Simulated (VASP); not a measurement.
Set up this calculation in VASP 6.6.1, as the native input.

| Item | Value |
| --- | --- |
| Task | single point |
| Functional | PBEsol |
| Dispersion | D3(BJ) |
| Potentials or basis | VASP PAW PBE potentials, release 64 (Se) |
| Cutoff | 500 eV |
| k mesh | 21 × 21 × 21 |
| Occupations | gaussian, width 0.1 eV |
| Spin | no spin polarisation |
| Dipole correction | no |
| Further INCAR settings | ALGO = Normal; EDIFF = 1e-06; NBANDS = 9 |

The structure of Se lies in POSCAR:

```
Se
1.0
    1.8995428287      1.0967015635      0.7754919815
   -1.8995428287      1.0967015635      0.7754919815
    0.0000000000     -2.1934031270      0.7754919814
Se
1
Direct
    0.0000000000      0.0000000000      0.0000000000
```

This isn't the form of Se at room conditions, which is trigonal, of chains.

These files were run (other wordings do the same):

INCAR

```
PREC = Accurate
ENCUT = 500
EDIFF = 1E-6
ISMEAR = 0
SIGMA = 0.1
LREAL = False
LASPH = True
NELM = 120
ALGO = Normal
ISIF = 2
LWAVE = False
LCHARG = False
GGA = PS
IVDW = 12
NBANDS = 9
GGA_COMPAT = False
```

KPOINTS

```
regular mesh
0
Gamma
  21 21 21
```

Potentials or basis: VASP PAW PBE potentials, release 64 (Se).

Command:

```console
$ cat potpaw_PBE.64/Se/POTCAR > POTCAR
$ mpirun -np 1 vasp_std > vasp.out
```

It gave:

| Property | Result |
| --- | --- |
| Pressure | 256.0 GPa |
| Band gap on the k mesh | zero (bands 3 and 4 overlap by 18.48 eV) |
| Dispersion energy per atom | -0.790 eV |

Caveat: the cell stands under pressure; the PAW data sets were made with another functional, which shifts forces and pressure a little.

Wall time 15 s on 1 thread of Intel Xeon 8481C (shared host), peak memory 0.14 GiB.
